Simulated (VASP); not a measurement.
# Fe in VASP: a series of runs

Fe is run at these levels: PBE; tasks: single point, relaxation of cell and atoms.

Everything below comes from runs of VASP 6.6.1. Logs are shortened: lines on timing, memory, paths and dates and some standing lists are left out, and cuts for length are marked.

### 1 The cell of the first run

Symmetry: I4/mmm, No. 139, tetragonal system. Conventional cell: a = 2.488 Å, b = 2.488 Å, c = 7.331 Å, α = 90.00°, β = 90.00°, γ = 90.00°. Fe (site symmetry 4mm) has 9 Fe at 2.18 to 2.49 Å within 2.9 Å.

### 2 Single point, PBE

The input, INCAR:

```
SYSTEM = Fe
  PREC = Accurate
  ENCUT = 520
  EDIFF = 1E-6
  ISMEAR = 0
  SIGMA = 0.1
  LREAL = .FALSE.
  LASPH = .TRUE.
  NELM = 60
  ALGO = Fast
  ISIF = 2
  LWAVE = .FALSE.
  LCHARG = .FALSE.
  GGA = PE
  NBANDS = 15
```

The input, KPOINTS:

```
regular mesh
0
G
  10 10 10
  0 0 0
```

The input, POSCAR:

```
Fe
1.0
   -1.2438409963      1.2438409963      3.6652879265
    1.2438409963     -1.2438409963      3.6652879265
    1.2438409963      1.2438409963     -3.6652879265
Fe
2
Direct
    0.8513870983      0.8513870983      0.0000000000
    0.1486129017      0.1486129017      0.0000000000
```

Potentials or basis: VASP PAW PBE potentials, release 64 (Fe).

Started as:

```console
$ cat potpaw_PBE.64/Fe/POTCAR > POTCAR
$ mpirun -np 1 vasp_std > vasp.out
```

OUTCAR:

```text
SYSTEM = Fe
   PREC = Accurate
   ENCUT = 520
   EDIFF = 1E-6
   ISMEAR = 0
   LREAL = .FALSE.
   LASPH = .TRUE.
   NELM = 60
   ISIF = 2
   GGA = PE

 ion  position               nearest neighbor table
   1  0.851  0.851  0.000-   2 2.18   2 2.30   2 2.30   2 2.30   2 2.30
   2  0.149  0.149  0.000-   1 2.18   1 2.30   1 2.30   1 2.30   1 2.30

  LATTYP: Found a body centered tetragonal cell.
 ALAT       =     2.4876819926
 C/A-ratio  =     2.9467495744

  Lattice vectors:

 A1 = (  -1.2438409963,   1.2438409963,   3.6652879265)
 A2 = (   1.2438409963,  -1.2438409963,   3.6652879265)
 A3 = (   1.2438409963,   1.2438409963,  -3.6652879265)

Analysis of symmetry for initial positions (statically):
=====================================================================
 Subroutine PRICEL returns:
 Original cell was already a primitive cell.

 Routine SETGRP: Setting up the symmetry group for a
 body centered tetragonal supercell.

 Subroutine GETGRP returns: Found 16 space group operations
 (whereof 16 operations were pure point group operations)
 out of a pool of 16 trial point group operations.

The static configuration has the point symmetry D_4h.

Analysis of symmetry for dynamics (positions and initial velocities):
=====================================================================
 Subroutine PRICEL returns:
 Original cell was already a primitive cell.

 Routine SETGRP: Setting up the symmetry group for a
 body centered tetragonal supercell.

 Subroutine GETGRP returns: Found 16 space group operations
 (whereof 16 operations were pure point group operations)
 out of a pool of 16 trial point group operations.

The dynamic configuration has the point symmetry D_4h.

 Subroutine INISYM returns: Found 16 space group operations
 (whereof 16 operations are pure point group operations),
 and found     1 'primitive' translations

----------------------------------------------------------------------------------------

                                     Primitive cell

  volume of cell :      22.6829

  direct lattice vectors                    reciprocal lattice vectors
    -1.243840996  1.243840996  3.665287927     0.000000000  0.401980640  0.136414931
     1.243840996 -1.243840996  3.665287927     0.401980640  0.000000000  0.136414931
     1.243840996  1.243840996 -3.665287927     0.401980640  0.401980640  0.000000000

  length of vectors
     4.065540116  4.065540116  4.065540116     0.424496724  0.424496724  0.568486473

  position of ions in fractional coordinates (direct lattice)
     0.851387098  0.851387098  0.000000000
     0.148612902  0.148612902  0.000000000

  ion indices of the primitive-cell ions
   primitive index   ion index
                 1           1
                 2           2

----------------------------------------------------------------------------------------

 KPOINTS: regular mesh

Automatic generation of k-mesh.
 Grid dimensions read from file:
 generate k-points for:   10   10   10

 Generating k-lattice:

  Cartesian coordinates                     Fractional coordinates (reciprocal lattice)
     0.000000000  0.040198064  0.013641493     0.100000000 -0.000000000  0.000000000
     0.040198064  0.000000000  0.013641493    -0.000000000  0.100000000  0.000000000
     0.040198064  0.040198064  0.000000000     0.000000000  0.000000000  0.100000000

  Length of vectors
     0.042449672  0.042449672  0.056848647

  Shift w.r.t. Gamma in fractional coordinates (k-lattice)
     0.000000000  0.000000000  0.000000000

 Subroutine IBZKPT returns following result:
 ===========================================

 Found    102 irreducible k-points:

 Following reciprocal coordinates:
            Coordinates               Weight
  0.000000  0.000000  0.000000      1.000000
  0.100000  0.000000 -0.000000      8.000000
  0.200000  0.000000 -0.000000      8.000000
  0.300000  0.000000  0.000000      8.000000
  0.400000  0.000000  0.000000      8.000000
  0.500000  0.000000 -0.000000      4.000000
[... 16 lines left out ...]
  0.300000  0.300000  0.000000      8.000000
  0.400000  0.300000  0.000000     16.000000
 [... further k-points ...]
   k-points           NKPTS =    102   k-points in BZ     NKDIM =    102   number of bands    NBANDS=     15
   number of dos      NEDOS =    301   number of ions     NIONS =      2
   total plane-waves  NPLWV =  27000
   dimension x,y,z NGX =    30 NGY =   30 NGZ =   30
   dimension x,y,z NGXF=    60 NGYF=   60 NGZF=   60
   ions per type =               2
   NGX,Y,Z   is equivalent  to a cutoff of  12.27, 12.27, 12.27 a.u.
   NGXF,Y,Z  is equivalent  to a cutoff of  24.53, 24.53, 24.53 a.u.
 SYSTEM =  Fe
   PREC   = accura    normal or accurate (medium, high low for compatibility)
   ISTART =      0    job   : 0-new  1-cont  2-samecut
   ICHARG =      2    charge: 1-file 2-atom 10-const
   ISPIN  =      1    spin polarized calculation?
   LNONCOLLINEAR =      F non collinear calculations
   LSORBIT =      F    spin-orbit coupling
   LASPH  =      T    aspherical Exc in radial PAW
   ENCUT  =  520.0 eV  38.22 Ry    6.18 a.u.   7.56  7.56  7.56*2*pi/ulx,y,z
   NELM   =     60;   NELMIN=  2; NELMDL= -5     # of ELM steps
   EDIFF  = 0.1E-05   stopping-criterion for ELM
   LREAL  =      F    real-space projection
   EDIFFG = 0.1E-04   stopping-criterion for IOM
   NSW    =      0    number of steps for IOM
   IBRION =     -1    ionic relax: 0-MD 1-quasi-New 2-CG
   NFREE  =      0    steps in history (QN), initial steepest desc. (CG)
   ISIF   =      2    stress and relaxation
   ISYM   =      2    0-nonsym 1-usesym 2-fastsym
   POTIM  = 0.5000    time-step for ionic-motion
   TEBEG  =    0.0;   TEEND  =   0.0 temperature during run
   PSTRESS=    0.0 pullay stress
   NELECT =      16.0000    total number of electrons
   NUPDOWN=      -1.0000    fix difference up-down
   EMIN   =  10.00;   EMAX   =-10.00  energy-range for DOS
   EFERMI =   0.00;   METHOD = LEGACY
   ISMEAR =     0;   SIGMA  =   0.10  broadening in eV -4-tet -1-fermi 0-gaus
   EFERMI_NEDOS =   21; number of points for ismear=-14 and -15
   IALGO  =     68    algorithm
   IMIX   =      4    mixing-type and parameters
     AMIX     =   0.40;   BMIX     =  1.00
     AMIX_MAG =   1.60;   BMIX_MAG =  1.00
  volume/ion in A,a.u.               =      11.34        76.54
  Fermi-wavevector in a.u.,A,eV,Ry     =   1.457300  2.753897 28.894999  2.123723
  Thomas-Fermi vector in A             =   2.574117
   LORBIT       =      0    0 simple, 1 ext, 2 COOP (PROOUT), +10 PAW based schemes
   GGA     = PE    functional components
   LHFCALC =     F    Hartree Fock is set to
   AEXX    =    0.0000 exact exchange contribution
   IVDW    =     0    specifies the selected vdW correction
   LEPSILON=     F    determine dielectric tensor
   LRPA    =     F    only Hartree local field effects (RPA)
 non-spin polarized calculation
 RMM-DIIS sequential band-by-band and
 Gauss-broadening in eV      SIGMA  =   0.10
  energy-cutoff  :      520.00
  volume of cell :       22.68
 maximum number of plane-waves:       630
   NGX = 15   NGY = 15   NGZ = 15

 number of electron      15.9999998 magnetization

 Free energy of the ion-electron system (eV)
  ---------------------------------------------------
  ext. energy  EPLUGINS =         0.00000000
  ---------------------------------------------------
  free energy    TOTEN  =       -15.51343332 eV

  energy without entropy =      -15.50213135  energy(sigma->0) =      -15.50778234

 E-fermi :   5.7411     XC(G=0): -13.0423

 val. band max:        5.7401662094   @ k =   0.4000   0.2000   0.1000
 cond. band min:       5.7617838906   @ k =  -0.1000  -0.2000   0.1000
 fundamental gap:      0.0216176812
 Fermi energy:         5.7411262122

 k-point     1 :       0.0000    0.0000    0.0000
  band No.  band energies     occupation
      1      -2.4126      2.00000
      2       1.9090      2.00000
      3       2.1645      2.00000
      4       3.8723      2.00000
      5       3.9024      2.00000
      6       4.9171      2.00000
      7       4.9171      2.00000
      8       5.5529      1.99222
      9       5.6645      1.72165
     10       5.6645      1.72165
     11       6.7831      0.00000
     12       9.1242      0.00000
     13      15.2396      0.00000
     14      25.3310      0.00000
     15      25.3310      0.00000

 k-point     2 :       0.1000    0.0000   -0.0000
  band No.  band energies     occupation
      1      -2.1143      2.00000
      2       2.0369      2.00000
      3       2.2558      2.00000
      4       3.7625      2.00000
      5       4.0247      2.00000
      6       4.8292      2.00000
      7       4.8316      2.00000
      8       5.2249      2.00000
      9       5.3775      2.00000
     10       5.9732      0.00103
     11       6.7371      0.00000
     12       9.6108      0.00000
     13      15.4945      0.00000
     14      22.5459      0.00000
     15      23.6654      0.00000

 k-point     3 :       0.2000    0.0000   -0.0000
  band No.  band energies     occupation
      1      -1.2663      2.00000
      2       2.1560      2.00000
      3       2.6681      2.00000
      4       3.2775      2.00000
      5       4.3959      2.00000
      6       4.5948      2.00000
      7       4.7028      2.00000
      8       4.9002      2.00000
      9       5.1953      2.00000
     10       6.2199      0.00000
     11       6.6648      0.00000
     12      10.3521      0.00000
     13      16.0573      0.00000
     14      18.9785      0.00000
     15      20.9952      0.00000
[... 343 lines left out ...]
 k-point    23 :       0.3000    0.3000    0.0000
  band No.  band energies     occupation
      1       1.8214      2.00000
      2       2.3274      2.00000
      3       2.4674      2.00000
      4       2.6177      2.00000
      5       4.0362      2.00000
      6       4.1742      2.00000
      7       4.8066      2.00000
      8       5.5847      1.97309
      9       6.1990      0.00000
     10       6.7390      0.00000
     11       7.5379      0.00000
     12      11.0295      0.00000
     13      14.2468      0.00000
     14      17.5366      0.00000
     15      21.6789      0.00000

 k-point    24 :       0.4000    0.3000    0.0000
  band No.  band energies     occupation
      1       1.9903      2.00000
      2       2.1584      2.00000
      3       2.3427      2.00000
      4       2.6807      2.00000
      5       3.9450      2.00000
      6       4.6070      2.00000
      7       4.8744      2.00000
      8       5.7719      0.66367
      9       6.6732      0.00000
     10       6.9029      0.00000
     11       8.9088      0.00000
     12      11.6896      0.00000
     13      11.9099      0.00000
     14      18.0758      0.00000
     15      20.1148      0.00000

 [... further k-points ...]

------------------------ aborting loop because EDIFF is reached ----------------------------------------

  FORCE on cell =-STRESS in cart. coord.  units (eV):
  Direction    XX          YY          ZZ          XY          YZ          ZX
  --------------------------------------------------------------------------------------
  -------------------------------------------------------------------------------------
  Total       -0.0755192     -0.0755192     -0.1575812      0.0000000      0.0000000      0.0000000
  in kB       -5.3342090     -5.3342090    -11.1305648      0.0000000      0.0000000      0.0000000
  external PRESSURE =      -7.2663276 kB  Pullay stress =       0.0000000 kB

 VOLUME and BASIS-vectors are now :
 -----------------------------------------------------------------------------
  energy-cutoff  :      520.00
  volume of cell :       22.68
      direct lattice vectors                 reciprocal lattice vectors
    -1.243840996  1.243840996  3.665287927     0.000000000  0.401980640  0.136414931
     1.243840996 -1.243840996  3.665287927     0.401980640  0.000000000  0.136414931
     1.243840996  1.243840996 -3.665287927     0.401980640  0.401980640  0.000000000

 POSITION                                       TOTAL-FORCE (eV/Angst)
 -----------------------------------------------------------------------------------
      0.00000      0.00000      6.24116         0.000000      0.000000      0.028320
      0.00000      0.00000      1.08942        -0.000000     -0.000000     -0.028320
 -----------------------------------------------------------------------------------
    total drift:                                0.000000      0.000000     -0.000000

  FREE ENERGIE OF THE ION-ELECTRON SYSTEM (eV)
  ---------------------------------------------------
  free  energy   TOTEN  =       -15.5134333236 eV

  energy  without entropy=      -15.5021313540  energy(sigma->0) =      -15.50778234
```

Wall time 51 s (1 thread of Intel Xeon Platinum 8488C (Sapphire Rapids), shared host); peak memory 0.18 GiB.

Results:

- Free energy: -15.5134 eV
- Pressure: -0.7 GPa
- Largest force: 0.028 eV/Å
- Band gap on the k mesh: zero (bands 8 and 9 overlap by 1.98 eV)

Forces in eV/Å, atoms in the order of the input:
```
Fe   0.000  0.000  0.028
Fe   0.000  0.000 -0.028
```

Levels at points of the mesh, in eV from the Fermi level:
```
           k point  band 4  band 5  band 6  band 7  band 8  band 9  band 10  band 11  band 12  band 13
(0.00, 0.00, 0.00)   -1.87   -1.84   -0.82   -0.82   -0.19   -0.08    -0.08     1.04     3.38     9.50
(0.50, 0.00, 0.00)   -2.34   -1.65   -1.44   -1.03   -0.28    0.48     1.05     2.03     3.62     4.48
(0.50, 0.50, 0.00)   -2.97   -1.74   -1.08    0.92    1.16    1.25     1.33     3.44     7.69    10.03
(0.50, 0.50, 0.50)   -3.18   -1.76   -1.76   -1.35   -0.06    0.90     1.13     1.21     1.21    15.96
```

Caveat: the run has no spin polarisation.

[end of part 1 of 2]
